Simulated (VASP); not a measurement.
BaTiO3: single point with PBE

The system is BaTiO3.

```
CELL_PARAMETERS angstrom
2.80474 1.61932 2.30840
-2.80474 1.61932 2.30840
0.00000 -3.23863 2.30840
ATOMIC_POSITIONS crystal
Ba 0.99460 0.99460 0.99460
Ti 0.48035 0.48035 0.48035
O 0.51120 0.51120 0.02185
O 0.02185 0.51120 0.51120
O 0.51120 0.02185 0.51120
```

| Property | Result |
| --- | --- |
| Program | VASP 6.6.1 |
| Task | single point |
| Functional | PBE |
| Potentials or basis | VASP PAW PBE potentials, release 64 (Ba_sv, Ti_sv, O_h) |
| Cutoff | 1340 eV |
| k mesh | 6 × 6 × 6 |
| Occupations | gaussian, width 0.01 eV |
| Spin | no spin polarisation |

```yaml
Pressure: 12.6 GPa
Largest_force: 0.846 eV/Å
Band_gap_on_the_k_mesh: 2.77 eV (least direct gap 3.27 eV)
```

Forces on the atoms (eV/Å):
```
Ba   0.000  0.000  0.134
Ti   0.000  0.000  0.846
O    0.000  0.522 -0.327
O   -0.452 -0.261 -0.327
O    0.452 -0.261 -0.327
```

Stress tensor (GPa, compression positive):
```
13.04  0.00  0.00
 0.00 13.04  0.00
 0.00  0.00 11.87
```

Levels at points of the mesh, in eV from the valence-band top:
| k point | band 16 | band 17 | band 18 | band 19 | band 20 | band 21 | band 22 | band 23 | band 24 | band 25 |
| --- | --- | --- | --- | --- | --- | --- | --- | --- | --- | --- |
| (0.00, 0.00, 0.00) | -1.46 | -1.08 | -0.68 | -0.50 | -0.50 | 2.77 | 2.77 | 2.97 | 4.96 | 4.96 |
| (0.50, 0.00, 0.00) | -2.15 | -1.75 | -1.57 | -1.06 | -0.87 | 2.95 | 4.05 | 4.21 | 4.90 | 6.48 |
| (0.50, 0.50, 0.00) | -2.79 | -1.54 | -0.89 | -0.81 | -0.10 | 4.16 | 4.17 | 4.48 | 5.39 | 7.96 |
| (0.50, 0.50, 0.50) | -2.36 | -2.29 | -0.04 | -0.04 | 0.00 | 4.55 | 4.78 | 4.78 | 6.71 | 6.71 |

Run time: 5.8 min on 1 thread of AMD EPYC 7R43 64-Core Processor (Zen 3), on a shared host, peak memory 0.43 GiB.

Caveat: the cell stands under pressure; spin-orbit coupling is left out, which moves the levels of the heavy elements. PBE gaps usually lie below the measured ones, often by a third to a half.
